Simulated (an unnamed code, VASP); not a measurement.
**Two plane-wave programs on Ag**

The input INCAR:

```
SYSTEM = Ag
ALGO = Normal ; EDIFF = 1E-6
ENCUT = 520 ; GGA = PS
ISIF = 2 ; ISMEAR = -1
LASPH = .TRUE. ; LCHARG = .TRUE.
LELF = .TRUE. ; LREAL = .FALSE.
LVHAR = .TRUE. ; LWAVE = .FALSE.
NBANDS = 18 ; NELM = 100
PREC = Accurate ; SIGMA = 0.05
```

The input KPOINTS:

```
k-points
0
G
  9 9 5
  0 0 0
```

Contents of POSCAR:

```
Ag
1.0
    2.9300000000     -0.0293000000      0.0000000000
   -1.4903745443      2.5521044331      0.0000000000
    0.0000000000      0.0000000000      4.7900000000
Ag
2
Direct
    0.6666666667      0.3333333333      0.7500000000
    0.3333333333      0.6666666667      0.2500000000
```

File input.yaml:

```yaml
crystal:
  lattice:
    - [2.93, -0.0293, 0.0]
    - [-1.4903745443, 2.5521044331, 0.0]
    - [0.0, 0.0, 4.79]
  atoms:
    - { symbol: Ag, position: [0.6666666667, 0.3333333333, 0.75] }
    - { symbol: Ag, position: [0.3333333333, 0.6666666667, 0.25] }
hamiltonian:
  xc: pbesol
  pseudopotentials: { kind: paw }
kpoints:
  mp_grid: { grid: [9, 9, 5] }
  band_path:
    path:
      - [[0.0, 0.0, 0.0], [-0.5, 0.5, 0.0], [-0.6665333067, 0.3274914183, 0.0], [-0.5, 0.0, 0.0], [-0.5, 0.0, -0.5], [-0.3334666933, -0.3274914183, -0.5], [0.0, -0.5, -0.5], [0.0, -0.5, 0.0], [-0.3334666933, -0.3274914183, 0.0]]
      - [[-0.6665333067, 0.3274914183, -0.5], [-0.5, 0.5, -0.5], [0.0, 0.0, -0.5]]
      - [[-0.5, 0.5, 0.0], [-0.5, 0.5, -0.5]]
    npoints: 14
scf:
  occupations: { method: fermi_dirac, width: 0.05 }
  n_extra_bands: 6
output:
  forces: true
  stress: true
  eigenvalues: true
  fatbands: false
```

Alike in both runs: functional PBEsol; k mesh 9 × 9 × 5; occupations fermi-dirac, width 0.05 eV; no spin polarisation.

|  | VASP | unnamed code |
| --- | --- | --- |
| version | VASP 6.6.1 | unnamed code |
| potentials or method | VASP PAW PBE potentials, release 64 (Ag) | unnamed-code PAW |
| plane-wave cutoff (eV) | 520 | 420 |
| valence electrons in the cell | 22 | 38 |
| task | single point | band structure |

VASP gave:

| Quantity | Value |
| --- | --- |
| gap on the k mesh at the Fermi level (eV) | none |
| pressure (GPa) | -6.8 |
| traceless stress, the component that is largest in VASP (GPa) | 1.02 |
| rms of the force components (eV/Å) | 0.012 |

Problem. Estimate the unnamed code's values.

Solution. gap on the k mesh at the Fermi level (eV): none; pressure (GPa): -6.7; traceless stress, the component that is largest in VASP (GPa): 1.03; rms of the force components (eV/Å): 0.011.

VASP's potentials were made for PBE, not for PBEsol. Atom by atom the forces differ by 0.000 eV/Å (rms over components). A gap of «none» marks a metal or a gap that the smearing closes. VASP's potentials hold 22 valence electrons a cell and the unnamed code's 38, so a difference there can come from the potentials and not from the codes.

How long it took:

|  | VASP | unnamed code |
| --- | --- | --- |
| wall time | not given | 3.3 s |
| run on | 1 core | 2 threads |
| processor | Intel Xeon Platinum 8259CL (Skylake/Cascade Lake) | Intel Xeon 6975P-C (Granite Rapids) |
| launch command | `mpirun -np 1 vasp_std > vasp.out` | `dft run input.yaml --threads 2 --pin off --max-ram 5632MiB --backend cpu --events-out ev --progress --plain --runs-dir out` |

Each time is that of a single run on a shared host, so it is rough. A run may also have computed things that aren't shown. The unnamed code was a development build. These times show the scale of the cost.
